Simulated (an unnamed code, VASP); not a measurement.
# ZrB: VASP beside the unnamed code

```
Zr B
1.0
     0.00000    2.42728    2.42728
     2.42728    0.00000    2.42728
     2.42728    2.42728    0.00000
Zr B
1 1
Direct
  0.00000 0.00000 0.00000
  0.50000 0.50000 0.50000
```

Alike in both runs: task single point; functional PBE; k mesh 14 × 14 × 14; occupations gaussian, width 0.1 eV; no spin polarisation.

```csv
,VASP,unnamed code
version,VASP 6.6.1,unnamed code
potentials or method,"VASP PAW PBE potentials, release 64 (Zr_sv, B), cutoff 520 eV","scalar-relativistic, plane waves, PAW"
valence electrons in the cell,15,15
```

|  | VASP | unnamed code | unnamed code less VASP |
| --- | --- | --- | --- |
| gap on the k mesh at the Fermi level (eV) | none | none | - |
| pressure (GPa) | 5.3 | 5.2 | -0.12 |

A gap of «none» marks a metal or a gap that the smearing closes.

Run times:

- unnamed code: 1.5 s of wall time on 1 thread of an AMD EPYC 7R43 (Zen 3), started by `dft run input.yaml --threads 1 --pin off --max-ram 2560MiB --backend cpu --events-out ev --progress --plain --runs-dir out`.

Each time is that of a single run on a shared host, so it is rough. A run may also have computed things that aren't shown. The unnamed code was a development build.
